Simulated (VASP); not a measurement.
# PaTe (F-43m) in VASP: a series of runs

Runs on PaTe. Level: PBE+U. Tasks: single point.

Everything below comes from runs of VASP 6.6.1. Logs are shortened: lines on timing, memory, paths and dates and some standing lists are left out, and cuts for length are marked.

**1. The cell of the first run**

Symmetry: F-43m, No. 216, cubic system. The conventional cell has a = 7.171 Å, b = 7.171 Å, c = 7.171 Å, α = 90.00°, β = 90.00°, γ = 90.00°. Pa (site symmetry -43m) has 4 Te at 3.10 Å within 4.1 Å. Within 4.1 Å of Te (site symmetry -43m) lie 4 Pa at 3.10 Å.

**2. Single point, PBE+U, collinear spin**

File INCAR:

```
PREC = Accurate
ENCUT = 520
EDIFF = 1E-6
ISMEAR = 0
SIGMA = 0.05
LREAL = F
LASPH = T
NELM = 150
ALGO = Normal
ISIF = 2
LWAVE = F
LCHARG = F
ISPIN = 2
MAGMOM = 2 0
LORBIT = 11
LMAXMIX = 6
LDAU = T
LDAUTYPE = 2
LDAUL = 3 -1
LDAUU = 3 0
LDAUJ = 0 0
LDAUPRINT = 1
GGA = PE
NBANDS = 20
```

File KPOINTS:

```
Automatic mesh
0
Gamma
  8 8 8
```

File POSCAR:

```
PaTe
1.0
    0.0000000000      3.5853181525      3.5853181525
    3.5853181525      0.0000000000      3.5853181525
    3.5853181525      3.5853181525      0.0000000000
Pa Te
1 1
Direct
    0.0000000000      0.0000000000      0.0000000000
    0.2500000000      0.2500000000      0.2500000000
```

Potentials or basis: VASP PAW PBE potentials, release 64 (Pa, Te).

Started as:

```console
cat potpaw_PBE.64/Pa/POTCAR potpaw_PBE.64/Te/POTCAR > POTCAR
mpirun -np 1 vasp_std > vasp.out
```

OUTCAR:

```text
PREC = Accurate
   ENCUT = 520
   EDIFF = 1E-6
   ISMEAR = 0
   LREAL = F
   LASPH = T
   NELM = 150
   ISIF = 2
   ISPIN = 2
   LORBIT = 11
   GGA = PE

 ion  position               nearest neighbor table
   1  0.000  0.000  0.000-   2 3.10   2 3.10   2 3.10   2 3.10
   2  0.250  0.250  0.250-   1 3.10   1 3.10   1 3.10   1 3.10

  LATTYP: Found a face centered cubic cell.
 ALAT       =     7.1706363050

  Lattice vectors:

 A1 = (   0.0000000000,   3.5853181525,   3.5853181525)
 A2 = (   3.5853181525,   0.0000000000,   3.5853181525)
 A3 = (   3.5853181525,   3.5853181525,   0.0000000000)

Analysis of symmetry for initial positions (statically):
=====================================================================
 Subroutine PRICEL returns:
 Original cell was already a primitive cell.

 Routine SETGRP: Setting up the symmetry group for a
 face centered cubic supercell.

 Subroutine GETGRP returns: Found 24 space group operations
 (whereof 24 operations were pure point group operations)
 out of a pool of 48 trial point group operations.

The static configuration has the point symmetry T_d .

Analysis of symmetry for dynamics (positions and initial velocities):
=====================================================================
 Subroutine PRICEL returns:
 Original cell was already a primitive cell.

 Routine SETGRP: Setting up the symmetry group for a
 face centered cubic supercell.

 Subroutine GETGRP returns: Found 24 space group operations
 (whereof 24 operations were pure point group operations)
 out of a pool of 48 trial point group operations.

The dynamic configuration has the point symmetry T_d .

Analysis of structural, dynamic, and magnetic symmetry:
=====================================================================
 Subroutine PRICEL returns:
 Original cell was already a primitive cell.

 Routine SETGRP: Setting up the symmetry group for a
 face centered cubic supercell.

 Subroutine GETGRP returns: Found 24 space group operations
 (whereof 24 operations were pure point group operations)
 out of a pool of 48 trial point group operations.

The overall configuration has the point symmetry T_d .

 Subroutine INISYM returns: Found 24 space group operations
 (whereof 24 operations are pure point group operations),
 and found     1 'primitive' translations

----------------------------------------------------------------------------------------

                                     Primitive cell

  volume of cell :      92.1750

  direct lattice vectors                    reciprocal lattice vectors
     0.000000000  3.585318153  3.585318153    -0.139457638  0.139457638  0.139457638
     3.585318153  0.000000000  3.585318153     0.139457638 -0.139457638  0.139457638
     3.585318153  3.585318153  0.000000000     0.139457638  0.139457638 -0.139457638

  length of vectors
     5.070405557  5.070405557  5.070405557     0.241547714  0.241547714  0.241547714

  position of ions in fractional coordinates (direct lattice)
     0.000000000  0.000000000  0.000000000
     0.250000000  0.250000000  0.250000000

  ion indices of the primitive-cell ions
   primitive index   ion index
                 1           1
                 2           2

----------------------------------------------------------------------------------------

 KPOINTS: Automatic mesh

Automatic generation of k-mesh.
 Grid dimensions read from file:
 generate k-points for:    8    8    8

 Generating k-lattice:

  Cartesian coordinates                     Fractional coordinates (reciprocal lattice)
    -0.017432205  0.017432205  0.017432205     0.125000000  0.000000000  0.000000000
     0.017432205 -0.017432205  0.017432205     0.000000000  0.125000000  0.000000000
[... 63 lines left out ...]
   NFREE  =      0    steps in history (QN), initial steepest desc. (CG)
   ISIF   =      2    stress and relaxation
   ISYM   =      2    0-nonsym 1-usesym 2-fastsym
   POTIM  = 0.5000    time-step for ionic-motion
   TEBEG  =    0.0;   TEEND  =   0.0 temperature during run
   PSTRESS=    0.0 pullay stress
   NELECT =      19.0000    total number of electrons
   NUPDOWN=      -1.0000    fix difference up-down
   EMIN   =  10.00;   EMAX   =-10.00  energy-range for DOS
   EFERMI =   0.00;   METHOD = LEGACY
   ISMEAR =     0;   SIGMA  =   0.05  broadening in eV -4-tet -1-fermi 0-gaus
   EFERMI_NEDOS =   21; number of points for ismear=-14 and -15
   IALGO  =     38    algorithm
   IMIX   =      4    mixing-type and parameters
     AMIX     =   0.40;   BMIX     =  1.00
     AMIX_MAG =   1.60;   BMIX_MAG =  1.00
  volume/ion in A,a.u.               =      46.09       311.01
  Fermi-wavevector in a.u.,A,eV,Ry     =   0.967064  1.827485 12.724330  0.935212
  Thomas-Fermi vector in A             =   2.096918
   LORBIT       =     11    0 simple, 1 ext, 2 COOP (PROOUT), +10 PAW based schemes
 LDA+U is selected, type is set to LDAUTYPE =  2
   angular momentum for each species LDAUL =     3   -1
   U (eV)           for each species LDAUU =   3.0  0.0
   J (eV)           for each species LDAUJ =   0.0  0.0
   GGA     = PE    functional components
   LHFCALC =     F    Hartree Fock is set to
   AEXX    =    0.0000 exact exchange contribution
   IVDW    =     0    specifies the selected vdW correction
   LEPSILON=     F    determine dielectric tensor
   LRPA    =     F    only Hartree local field effects (RPA)
 spin polarized calculation
 Gauss-broadening in eV      SIGMA  =   0.05
  energy-cutoff  :      520.00
  volume of cell :       92.17
 maximum number of plane-waves:      2509
 NGX is ok and might be reduce to    40
   NGX = 19   NGY = 19   NGZ = 19

atom =   1  type =  1  l = 3

 onsite density matrix

spin component  1

  0.0485  0.0000  0.0222 -0.0000  0.0000 -0.0000 -0.0000
  0.0000  0.9325 -0.0000 -0.0000  0.0000 -0.0000  0.0000
  0.0222 -0.0000  0.0371 -0.0000  0.0000 -0.0000  0.0000
 -0.0000 -0.0000 -0.0000  0.0657 -0.0000 -0.0000  0.0000
  0.0000  0.0000  0.0000 -0.0000  0.0371  0.0000 -0.0222
 -0.0000 -0.0000 -0.0000 -0.0000  0.0000  0.0199  0.0000
 -0.0000  0.0000  0.0000  0.0000 -0.0222  0.0000  0.0485

spin component  2

  0.0099  0.0000 -0.0004  0.0000 -0.0000 -0.0000 -0.0000
  0.0000  0.0200  0.0000 -0.0000 -0.0000  0.0000 -0.0000
 -0.0004  0.0000  0.0102  0.0000  0.0000 -0.0000 -0.0000
  0.0000 -0.0000  0.0000  0.0096  0.0000 -0.0000 -0.0000
 -0.0000 -0.0000  0.0000  0.0000  0.0102  0.0000  0.0004
 -0.0000  0.0000 -0.0000 -0.0000  0.0000  0.0105 -0.0000
 -0.0000 -0.0000 -0.0000 -0.0000  0.0004 -0.0000  0.0099

 occupancies and eigenvectors

  o =  0.0096  v =  0.0000  0.0000  0.0000  0.0000  0.0000  0.0000  0.0000  0.7883  0.0000  0.6107 -0.0092 -0.0455 -0.0000  0.0588      0.0000  0.0000  0.0000  0.0000  0.0000  0.0000  0.0000  0.0000  0.0000  0.0000  0.0000  0.0000  0.0000  0.0000
  o =  0.0096  v =  0.0000  0.0000  0.0000  0.0000  0.0000  0.0000  0.0000 -0.0553 -0.0000 -0.0429  0.2398 -0.5930 -0.0000  0.7655      0.0000  0.0000  0.0000  0.0000  0.0000  0.0000  0.0000  0.0000  0.0000  0.0000  0.0000  0.0000  0.0000  0.0000
  o =  0.0096  v =  0.0000  0.0000  0.0000  0.0000  0.0000  0.0000  0.0000  0.0211 -0.0000  0.0164  0.9708  0.1461  0.0000 -0.1886      0.0000  0.0000  0.0000  0.0000  0.0000  0.0000  0.0000  0.0000  0.0000  0.0000  0.0000  0.0000  0.0000  0.0000
  o =  0.0105  v =  0.0000  0.0000  0.0000  0.0000  0.0000  0.0000  0.0000 -0.0000 -0.0000  0.0000 -0.0000  0.0001  1.0000  0.0001      0.0000  0.0000  0.0000  0.0000  0.0000  0.0000  0.0000  0.0000  0.0000  0.0000  0.0000  0.0000  0.0000  0.0000
  o =  0.0105  v =  0.0000  0.0000  0.0000  0.0000  0.0000  0.0000  0.0000 -0.0034  0.0000  0.0045 -0.0000 -0.7906  0.0001 -0.6124      0.0000  0.0000  0.0000  0.0000  0.0000  0.0000  0.0000  0.0000  0.0000  0.0000  0.0000  0.0000  0.0000  0.0000
  o =  0.0105  v =  0.0000  0.0000  0.0000  0.0000  0.0000  0.0000  0.0000 -0.6124  0.0000  0.7906 -0.0000  0.0045 -0.0000  0.0034      0.0000  0.0000  0.0000  0.0000  0.0000  0.0000  0.0000  0.0000  0.0000  0.0000  0.0000  0.0000  0.0000  0.0000
  o =  0.0199  v = -0.6124  0.0000  0.7906 -0.0000 -0.0010 -0.0009 -0.0008  0.0000  0.0000  0.0000  0.0000  0.0000  0.0000  0.0000      0.0000  0.0000  0.0000  0.0000  0.0000  0.0000  0.0000  0.0000  0.0000  0.0000  0.0000  0.0000  0.0000  0.0000
  o =  0.0199  v =  0.0005  0.0000 -0.0007 -0.0000  0.0053 -1.0000  0.0041  0.0000  0.0000  0.0000  0.0000  0.0000  0.0000  0.0000      0.0000  0.0000  0.0000  0.0000  0.0000  0.0000  0.0000  0.0000  0.0000  0.0000  0.0000  0.0000  0.0000  0.0000
  o =  0.0199  v = -0.0008 -0.0000  0.0011 -0.0000  0.7906  0.0067  0.6124  0.0000  0.0000  0.0000  0.0000  0.0000  0.0000  0.0000      0.0000  0.0000  0.0000  0.0000  0.0000  0.0000  0.0000  0.0000  0.0000  0.0000  0.0000  0.0000  0.0000  0.0000
  o =  0.0200  v =  0.0000  0.0000  0.0000  0.0000  0.0000  0.0000  0.0000 -0.0000 -1.0000  0.0000 -0.0000  0.0000 -0.0000 -0.0000      0.0000  0.0000  0.0000  0.0000  0.0000  0.0000  0.0000  0.0000  0.0000  0.0000  0.0000  0.0000  0.0000  0.0000
  o =  0.0657  v = -0.0020  0.0000 -0.0016 -0.9999  0.0087  0.0000 -0.0113  0.0000  0.0000  0.0000  0.0000  0.0000  0.0000  0.0000      0.0000  0.0000  0.0000  0.0000  0.0000  0.0000  0.0000  0.0000  0.0000  0.0000  0.0000  0.0000  0.0000  0.0000
  o =  0.0657  v =  0.0018 -0.0000  0.0014 -0.0143 -0.6123  0.0000  0.7905  0.0000  0.0000  0.0000  0.0000  0.0000  0.0000  0.0000      0.0000  0.0000  0.0000  0.0000  0.0000  0.0000  0.0000  0.0000  0.0000  0.0000  0.0000  0.0000  0.0000  0.0000
  o =  0.0657  v =  0.7906 -0.0000  0.6124 -0.0025  0.0014 -0.0000 -0.0019  0.0000  0.0000  0.0000  0.0000  0.0000  0.0000  0.0000      0.0000  0.0000  0.0000  0.0000  0.0000  0.0000  0.0000  0.0000  0.0000  0.0000  0.0000  0.0000  0.0000  0.0000
  o =  0.9325  v = -0.0000 -1.0000  0.0000 -0.0000  0.0000 -0.0000 -0.0000  0.0000  0.0000  0.0000  0.0000  0.0000  0.0000  0.0000      0.0000  0.0000  0.0000  0.0000  0.0000  0.0000  0.0000  0.0000  0.0000  0.0000  0.0000  0.0000  0.0000  0.0000

 number of electron      19.0000002 magnetization       1.5521790

 Free energy of the ion-electron system (eV)
  ---------------------------------------------------
  ext. energy  EPLUGINS =         0.00000000
  ---------------------------------------------------
  free energy    TOTEN  =       -10.82144163 eV

  energy without entropy =      -10.81496352  energy(sigma->0) =      -10.81820258

 E-fermi :   5.5517     XC(G=0):  -8.3645

 val. band max:        5.5447017267   @ k =  -0.2500   0.2500   0.0000
 cond. band min:       5.5673705291   @ k =   0.2500   0.0000   0.0000
 fundamental gap:      0.0226688024
 Fermi energy:         5.5516970100

 spin component 1

 k-point     1 :       0.0000    0.0000    0.0000
  band No.  band energies     occupation
      1     -38.4491      1.00000
      2     -14.7463      1.00000
      3     -14.7463      1.00000
      4     -14.7461      1.00000
      5      -6.7501      1.00000
      6       1.4449      1.00000
[... 1097 lines left out ...]
     19       8.2556      0.00000
     20       8.5145      0.00000

 [... further k-points ...]

------------------------ aborting loop because EDIFF is reached ----------------------------------------

  FORCE on cell =-STRESS in cart. coord.  units (eV):
  Direction    XX          YY          ZZ          XY          YZ          ZX
  --------------------------------------------------------------------------------------
  -------------------------------------------------------------------------------------
  Total       -1.8518828     -1.8518828     -1.8518828      0.0000000      0.0000000      0.0000000
  in kB      -32.1892601    -32.1892601    -32.1892601      0.0000000      0.0000000      0.0000000
  external PRESSURE =     -32.1892601 kB  Pullay stress =       0.0000000 kB

 VOLUME and BASIS-vectors are now :
 -----------------------------------------------------------------------------
  energy-cutoff  :      520.00
  volume of cell :       92.17
      direct lattice vectors                 reciprocal lattice vectors
     0.000000000  3.585318153  3.585318153    -0.139457638  0.139457638  0.139457638
     3.585318153  0.000000000  3.585318153     0.139457638 -0.139457638  0.139457638
     3.585318153  3.585318153  0.000000000     0.139457638  0.139457638 -0.139457638

 POSITION                                       TOTAL-FORCE (eV/Angst)
 -----------------------------------------------------------------------------------
      0.00000      0.00000      0.00000         0.000000      0.000000     -0.000000
      1.79266      1.79266      1.79266        -0.000000     -0.000000      0.000000
 -----------------------------------------------------------------------------------
    total drift:                                0.000000      0.000000      0.000000

  FREE ENERGIE OF THE ION-ELECTRON SYSTEM (eV)
  ---------------------------------------------------
  free  energy   TOTEN  =       -10.8214416325 eV

  energy  without entropy=      -10.8149635203  energy(sigma->0) =      -10.81820258

 total charge

# of ion       s       p       d       f       tot
--------------------------------------------------
    1        2.127   5.811   1.118   1.263  10.319
    2        1.340   2.076   0.052   0.000   3.468
--------------------------------------------------
tot          3.467   7.887   1.170   1.263  13.787

 magnetization (x)

# of ion       s       p       d       f       tot
--------------------------------------------------
    1        0.026   0.018   0.201   1.105   1.350
    2       -0.007  -0.038   0.015   0.000  -0.030
--------------------------------------------------
tot          0.019  -0.019   0.215   1.105   1.320
```

It took 2.1 min on 1 thread of Intel Xeon Platinum 8488C (Sapphire Rapids), shared host; peak memory 0.35 GiB.

Results:

```
Free energy                                           : -10.8214 eV
Pressure                                              : -3.2 GPa
Net moment                                            : 1.55 μB per cell
Site moments                                          : Pa +1.35; Te -0.03 μB
Valence electrons inside the program's atomic spheres : Pa 10.32; Te 3.47
```

Eigenvalues of the final occupation matrices:
```
    site  spin  trace                         eigenvalues
site 1 f     1   1.19  0.02 0.02 0.02 0.07 0.07 0.07 0.93
site 1 f     2   0.08  0.01 0.01 0.01 0.01 0.01 0.01 0.02
```

Caveat: the cell stands under tension; spin-orbit coupling is left out, which moves the levels of the heavy elements; the U is typed as a test and isn't derived for this compound.

**3. Single point, PBE+U, collinear spin**

File INCAR:

```
SYSTEM = PaTe
PREC = Accurate
ENCUT = 520
EDIFF = 1E-7
ISMEAR = 0
SIGMA = 0.05
LREAL = .False.
LASPH = .True.
NELM = 150
ALGO = Normal
ISIF = 2
LWAVE = .False.
LCHARG = .True.
ISPIN = 2
MAGMOM = 1.94 -0.02
LORBIT = 11
LMAXMIX = 6
LDAU = .True.
LDAUTYPE = 2
LDAUL = 3 -1
LDAUU = 3 0
LDAUJ = 0 0
LDAUPRINT = 1
GGA = PE
LELF = .True.
LVHAR = .True.
ISYM = 0
NBANDS = 20
```

File KPOINTS:

```
regular mesh
0
Gamma
  4 4 4
  0 0 0
```

POSCAR is that of step 2.

Potentials or basis: VASP PAW PBE potentials, release 64 (Pa, Te).

Started as:

```console
cat potpaw_PBE.64/Pa/POTCAR potpaw_PBE.64/Te/POTCAR > POTCAR
mpirun -np 1 vasp_std > vasp.out
```

Wall time 4.1 min (1 thread of Intel Xeon Platinum 8488C (Sapphire Rapids), shared host); peak memory 0.36 GiB.

The run converged. Its results:

```
Free energy                                           : -10.7995 eV
Pressure                                              : -3.0 GPa
Net moment                                            : 1.75 μB per cell
Site moments                                          : Pa +1.44; Te -0.03 μB
Valence electrons inside the program's atomic spheres : Pa 10.32; Te 3.47
```

Levels at points of the mesh, in eV from the Fermi level:
Spin up:
```
           k point  band 7  band 8  band 9  band 10  band 11  band 12  band 13  band 14
(0.00, 0.00, 0.00)   -4.11   -4.11   -2.65    -0.22     0.23     0.23     0.24     0.24
(0.50, 0.00, 0.00)   -3.80   -3.80   -2.44    -0.08     0.20     0.20     0.42     0.42
(0.00, 0.50, 0.00)   -3.80   -3.80   -2.44    -0.08     0.20     0.20     0.42     0.42
(0.00, 0.00, 0.50)   -3.80   -3.80   -2.44    -0.08     0.20     0.20     0.42     0.42
(0.50, 0.50, 0.50)   -3.80   -3.80   -2.44    -0.08     0.20     0.20     0.42     0.42
(0.50, 0.50, 0.00)   -3.26   -3.26   -2.42    -0.83     0.10     0.25     0.25     0.42
(0.00, 0.50, 0.50)   -3.26   -3.26   -2.42    -0.83     0.10     0.25     0.25     0.42
(0.50, 0.00, 0.50)   -3.26   -3.26   -2.42    -0.83     0.10     0.25     0.25     0.42
```
Spin down:
```tsv
k point	band 7	band 8	band 9	band 10	band 11	band 12
(0.00, 0.00, 0.00)	-3.94	-3.94	-0.56	0.61	0.61	1.04
(0.50, 0.00, 0.00)	-3.65	-3.65	0.54	0.67	0.67	0.68
(0.00, 0.50, 0.00)	-3.65	-3.65	0.54	0.67	0.67	0.68
(0.00, 0.00, 0.50)	-3.65	-3.65	0.54	0.67	0.67	0.68
(0.50, 0.50, 0.50)	-3.65	-3.65	0.54	0.67	0.67	0.69
(0.50, 0.50, 0.00)	-3.16	-3.16	-0.43	0.29	0.97	0.98
(0.00, 0.50, 0.50)	-3.16	-3.16	-0.43	0.29	0.97	0.98
(0.50, 0.00, 0.50)	-3.16	-3.16	-0.43	0.29	0.97	0.98
```

Eigenvalues of the final occupation matrices:
```csv
site,spin,trace,eigenvalues
site 1 f,1,1.19,0.03 0.03 0.03 0.05 0.05 0.06 0.93
site 1 f,2,0.07,0.01 0.01 0.01 0.01 0.01 0.01 0.02
```

Caveat: the k points lie up to 0.38 Å⁻¹ apart; spin-orbit coupling is left out, which moves the levels of the heavy elements; the U is typed as a test and isn't derived for this compound.

[end of part 1 of 2]
